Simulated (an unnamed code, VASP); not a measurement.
P2Se2O: VASP beside the unnamed code

The input INCAR:

```
  ALGO = Normal
  EDIFF = 1E-7
  EDIFFG = -0.01
  ENCUT = 600
  GGA = PE
  IBRION = 2
  ISIF = 3
  ISMEAR = 0
  IVDW = 12
  LASPH = True
  LCHARG = False
  LREAL = False
  LWAVE = False
  NELM = 100
  NSW = 100
  PREC = Accurate
  SIGMA = 0.1
```

Contents of KPOINTS:

```
k-points
0
Gamma
  12 12 10
```

The input POSCAR:

```
P2Se2O
1.0
    4.7883059711      0.0000000000      0.0000000000
   -2.3941529855      4.1467946120      0.0000000000
    0.0000000000      0.0000000000      4.2694231864
P Se O
2 2 1
Direct
    0.6666666667      0.3333333333      0.7557453818
    0.6666666667      0.3333333333      0.2442546182
    0.0000000000      0.0000000000      0.5000000000
    0.3333333333      0.6666666667      0.5000000000
    0.0000000000      0.0000000000      0.0000000000
```

Input for the unnamed code:

```yaml
crystal:
  lattice:
    - [4.7883059711, 0.0, 0.0]
    - [-2.3941529855, 4.146794612, 0.0]
    - [0.0, 0.0, 4.2694231864]
  atoms:
    - { symbol: P, position: [0.6666666667, 0.3333333333, 0.7557453818] }
    - { symbol: P, position: [0.6666666667, 0.3333333333, 0.2442546182] }
    - { symbol: Se, position: [0.0, 0.0, 0.5] }
    - { symbol: Se, position: [0.3333333333, 0.6666666667, 0.5] }
    - { symbol: O, position: [0.0, 0.0, 0.0] }
basis:
  ecutwfc: 420
kpoints:
  mp_grid: { grid: [12, 12, 10] }
hamiltonian:
  xc: pbe
  dispersion: d3bj
scf:
  occupations: { method: gaussian, width: 0.1 }
output:
  forces: true
  stress: true
  eigenvalues: true
relax:
  adjacent_minimum: "off"
  f_tol: 0.01
  max_steps: 80
  cell: { stress_tol: 0.05 }
```

Alike in both runs: task relaxation of cell and atoms; functional PBE; dispersion D3(BJ); k mesh 12 × 12 × 10; occupations gaussian, width 0.1 eV; no spin polarisation.

|  | VASP | unnamed code |
| --- | --- | --- |
| version | VASP 6.6.1 | unnamed code |
| potentials or method | VASP PAW PBE potentials, release 64 (P, Se, O) | scalar-relativistic, plane waves, PAW |
| plane-wave cutoff (eV) | 600 | 420 |
| valence electrons in the cell | 28 | 48 |

The unnamed code gave:

```
gap on the k mesh at the Fermi level, each at its own relaxed structure (eV)  : none
relaxed volume (Å³/atom)                                                      : 17.14
relaxed length of the cell vector where the two differ most in proportion (Å) : 4.209
```

**Question.** Which values does VASP return?

**Answer.** gap on the k mesh at the Fermi level, each at its own relaxed structure (eV): none; relaxed volume (Å³/atom): 17.11; relaxed length of the cell vector where the two differ most in proportion (Å): 4.205.

A gap of «none» marks a metal or a gap that the smearing closes. VASP's potentials hold 28 valence electrons a cell and the unnamed code's 48, so a difference there can come from the potentials and not from the codes.

How long it took:

|  | VASP | unnamed code |
| --- | --- | --- |
| wall time | not given | 157 s |
| run on | 1 core | 1 thread |
| processor | AMD EPYC 9R45 (Zen 5) | Intel Xeon at 2.7 GHz |
| launch command | `mpirun -np 1 vasp_std > vasp.out` | `dft run input.yaml --threads 1 --pin off --max-ram 2560MiB --backend cpu --events-out ev --progress --plain --runs-dir out` |

Each run was timed once on a host shared with other jobs, which can slow it. The unnamed code's time covers its whole relaxation, of 8 steps. The unnamed code was a development build. These times show the scale of the cost.
